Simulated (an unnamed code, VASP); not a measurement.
**Two plane-wave programs on ZrSb3**

INCAR

```
  PREC = Accurate
  ENCUT = 600
  EDIFF = 1E-6
  ISMEAR = 0
  SIGMA = 0.1
  LREAL = F
  LASPH = T
  NELM = 60
  ALGO = Normal
  ISIF = 3
  LWAVE = F
  LCHARG = F
  GGA = PE
  IBRION = 2
  NSW = 100
  EDIFFG = -0.01
```

KPOINTS

```
Automatic mesh
0
Gamma
  6 6 8
```

Contents of POSCAR:

```
ZrSb3
1.0
    6.6029290652      0.0000000000      0.0000000000
   -3.3014645326      5.7183043099      0.0000000000
    0.0000000000      0.0000000000      5.4501525956
Zr Sb
2 6
Direct
    0.3333333333      0.6666666667      0.2500000000
    0.6666666667      0.3333333333      0.7500000000
    0.8198011324      0.6396022648      0.2500000000
    0.1801988676      0.8198011324      0.7500000000
    0.3603977352      0.1801988676      0.2500000000
    0.1801988676      0.3603977352      0.7500000000
    0.8198011324      0.1801988676      0.2500000000
    0.6396022648      0.8198011324      0.7500000000
```

Input for the unnamed code:

```yaml
crystal:
  lattice:
    - [6.6029290652, 0.0, 0.0]
    - [-3.3014645326, 5.7183043099, 0.0]
    - [0.0, 0.0, 5.4501525956]
  atoms:
    - { symbol: Zr, position: [0.3333333333, 0.6666666667, 0.25] }
    - { symbol: Zr, position: [0.6666666667, 0.3333333333, 0.75] }
    - { symbol: Sb, position: [0.8198011324, 0.6396022648, 0.25] }
    - { symbol: Sb, position: [0.1801988676, 0.8198011324, 0.75] }
    - { symbol: Sb, position: [0.3603977352, 0.1801988676, 0.25] }
    - { symbol: Sb, position: [0.1801988676, 0.3603977352, 0.75] }
    - { symbol: Sb, position: [0.8198011324, 0.1801988676, 0.25] }
    - { symbol: Sb, position: [0.6396022648, 0.8198011324, 0.75] }
basis:
  ecutwfc: 420
kpoints:
  mp_grid: { grid: [6, 6, 8] }
hamiltonian:
  xc: pbe
scf:
  occupations: { method: gaussian, width: 0.1 }
output:
  forces: true
  stress: true
  eigenvalues: true
  write_density: true
  write_potential: true
  elf: true
  volumetric_format: npy
relax:
  adjacent_minimum: "off"
  f_tol: 0.01
  max_steps: 80
  cell: { stress_tol: 0.05 }
```

Alike in both runs: task relaxation of cell and atoms; functional PBE; k mesh 6 × 6 × 8; occupations gaussian, width 0.1 eV; no spin polarisation.

|  | VASP | unnamed code |
| --- | --- | --- |
| version | VASP 6.6.1 | unnamed code |
| potentials or method | VASP PAW PBE potentials, release 64 (Zr_sv, Sb) | scalar-relativistic, plane waves, PAW |
| plane-wave cutoff (eV) | 600 | 420 |
| valence electrons in the cell | 54 | 114 |

```csv
,VASP,unnamed code,unnamed code less VASP
"gap on the k mesh at the Fermi level, each at its own relaxed structure (eV)",none,none,-
relaxed volume (Å³/atom),25.41,25.43,+0.022
relaxed length of the cell vector where the two differ most in proportion (Å),6.490,6.494,+0.0041
```

A gap of «none» marks a metal or a gap that the smearing closes. VASP's potentials hold 54 valence electrons a cell and the unnamed code's 114, so a difference there can come from the potentials and not from the codes.

Neither program's run includes spin-orbit coupling.

Time and hardware:

- unnamed code: 257 s of wall time on 1 thread of an Arm Neoverse V2, started by `dft run input.yaml --threads 1 --pin off --max-ram 2560MiB --backend cpu --events-out ev --progress --plain --runs-dir out`.

Each time is that of a single run on a host shared with other jobs, which can slow it. The unnamed code's time covers its whole relaxation, of 7 steps. The unnamed code was a development build.
